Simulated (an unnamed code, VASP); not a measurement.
Given: the input of a run of the unnamed code on GaSb.

input.yaml

```yaml
crystal:
  lattice:
    - [0.0, 2.9965539066, 2.9965539066]
    - [2.9965539066, 0.0, 2.9965539066]
    - [2.9965539066, 2.9965539066, 0.0]
  atoms:
    - { symbol: Sb, position: [0.75, 0.75, 0.75] }
    - { symbol: Ga, position: [0.0, 0.0, 0.0] }
hamiltonian:
  xc: r2scan0
  pseudopotentials: { kind: paw }
kpoints:
  mp_grid: { grid: [4, 4, 4] }
scf:
  occupations: { method: fermi_dirac, width: 0.05 }
output:
  forces: true
  stress: true
  eigenvalues: true
```

Potentials or basis: unnamed-code PAW.

The run is started by

```bash
$ dft run input.yaml --threads 2 --pin off --max-ram 5632MiB --backend cpu --events-out ev --progress --plain --runs-dir out
```

Task: Translate it to VASP 6.6.1. Potentials there: VASP PAW PBE potentials, release 64 (Sb, Ga_d).

Result: As run (the cutoff follows the program's own potentials):

File POSCAR:

```
GaSb
1.0
    0.0000000000      2.9965539066      2.9965539066
    2.9965539066      0.0000000000      2.9965539066
    2.9965539066      2.9965539066      0.0000000000
Sb Ga
1 1
Direct
    0.7500000000      0.7500000000      0.7500000000
    0.0000000000      0.0000000000      0.0000000000
```

The input INCAR.step1:

```
  PREC = Accurate
  ENCUT = 520
  EDIFF = 1E-5
  ISMEAR = -1
  SIGMA = 0.05
  LREAL = F
  LASPH = T
  NELM = 80
  ALGO = Normal
  ISIF = 2
  LWAVE = T
  LCHARG = F
  NBANDS = 16
  GGA = PE
```

Contents of INCAR.step2:

```
  PREC = Accurate
  ENCUT = 520
  EDIFF = 1E-6
  ISMEAR = -1
  SIGMA = 0.05
  LREAL = F
  LASPH = T
  NELM = 80
  ALGO = Normal
  ISIF = 2
  LWAVE = F
  LCHARG = F
  METAGGA = R2SCAN
  LHFCALC = T
  AEXX = 0.25
  LMIXTAU = T
  PRECFOCK = Normal
  NBANDS = 16
  ISTART = 1
```

Contents of KPOINTS:

```
regular mesh
0
Gamma
  4 4 4
```

Potentials or basis: VASP PAW PBE potentials, release 64 (Sb, Ga_d).

Command:

```bash
$ cat potpaw_PBE.64/Sb/POTCAR potpaw_PBE.64/Ga_d/POTCAR > POTCAR
$ cp INCAR.step1 INCAR
$ mpirun -np 1 vasp_std > vasp.out
$ cp INCAR.step2 INCAR
$ mpirun -np 1 vasp_std > vasp.out
```

Both were run:

|  | VASP | unnamed code | unnamed code less VASP |
| --- | --- | --- | --- |
| gap on the k mesh at the Fermi level (eV) | 2.13 | 2.04 | -0.092 |
| least direct gap on the mesh (eV) | 2.36 | 2.28 | -0.081 |
| pressure (GPa) | 2.9 | 3.6 | +0.72 |

VASP's potentials were made for PBE, not for r2SCAN0. With one functional, cell and mesh, what is left measures potentials, basis and numerics. VASP's potentials hold 18 valence electrons a cell and the unnamed code's 28, so a difference there can come from the potentials and not from the codes.

The k mesh is coarse, so the values compare programs but aren't converged. Neither program's run includes spin-orbit coupling.

Time and hardware:

- unnamed code: 15 s of wall time on 2 threads of an Intel Xeon at 2.6 GHz (Ice Lake), started by `dft run input.yaml --threads 2 --pin off --max-ram 5632MiB --backend cpu --events-out ev --progress --plain --runs-dir out`.

Each run was timed once on a shared host, so it is rough. A time includes anything else that the run computed. The unnamed code was a development build.
